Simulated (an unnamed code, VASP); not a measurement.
# Two plane-wave programs on HC20

```
C H
1.0
     7.20155    0.00000    0.00000
    -3.31941    7.79078    0.00000
     0.00000    0.00000   22.79168
C H
40 2
Direct
  0.25011 0.16670 0.17550
  0.25011 0.66670 0.17550
  0.75011 0.16670 0.17550
  0.75011 0.66670 0.17550
  0.24989 0.33330 0.17550
  0.24989 0.83330 0.17550
  0.74989 0.33330 0.17550
  0.74989 0.83330 0.17550
  0.25011 0.41670 0.22913
  0.25011 0.91670 0.22913
  0.75011 0.41670 0.22913
  0.75011 0.91670 0.22913
  0.24989 0.08330 0.22913
  0.24989 0.58330 0.22913
  0.74989 0.08330 0.22913
  0.74989 0.58330 0.22913
  0.25005 0.16765 0.28273
  0.25005 0.66765 0.28273
  0.75005 0.16765 0.28273
  0.75005 0.66765 0.28273
  0.24995 0.33235 0.28273
  0.24995 0.83235 0.28273
  0.74995 0.33235 0.28273
  0.74995 0.83235 0.28273
  0.25006 0.41834 0.33654
  0.25006 0.91834 0.33654
  0.75006 0.41834 0.33654
  0.75006 0.91834 0.33654
  0.24994 0.08166 0.33654
  0.24994 0.58166 0.33654
  0.74994 0.08166 0.33654
  0.74994 0.58166 0.33654
  0.25019 0.17717 0.38574
  0.25019 0.67717 0.38574
  0.75019 0.17717 0.38574
  0.75019 0.67717 0.38574
  0.24981 0.32283 0.38574
  0.24981 0.82283 0.38574
  0.74981 0.32283 0.38574
  0.74981 0.82283 0.38574
  0.99981 0.25310 0.41953
  0.99981 0.39256 0.41953
```

Alike in both runs: task single point; functional LDA; k mesh 4 × 4 × 1; occupations gaussian, width 0.05 eV; no spin polarisation.

```csv
,VASP,unnamed code
version,VASP 6.6.1,unnamed code
potentials or method,"VASP PAW LDA potentials, release 64 (C, H)","scalar-relativistic, plane waves, PAW"
plane-wave cutoff (eV),520,420
valence electrons in the cell,162,162
```

The unnamed code gave:

* gap on the k mesh at the Fermi level (eV): 0.05
* least direct gap on the mesh (eV): 0.12
* rms of the force components (eV/Å): 1.882

Question: Which values does VASP return?

Answer: gap on the k mesh at the Fermi level (eV): 0.05; least direct gap on the mesh (eV): 0.12; rms of the force components (eV/Å): 1.876.

The unnamed code warns that its potentials were made for another functional, while VASP's fit it. LDA's correlation is that of Perdew and Zunger in VASP and of Perdew and Wang (1992) in the unnamed code. Atom by atom the forces differ by 0.030 eV/Å (rms over components).

How long it took:

- unnamed code: 87 s of wall time on 4 threads of an Arm Neoverse N1, started by `dft run input.yaml --threads 4 --pin off --max-ram 12288MiB --backend cpu --events-out ev --progress --plain --runs-dir out`.

Each run was timed once on a host shared with other jobs, which can slow it. A time includes anything else that the run computed. The unnamed code was a development build.
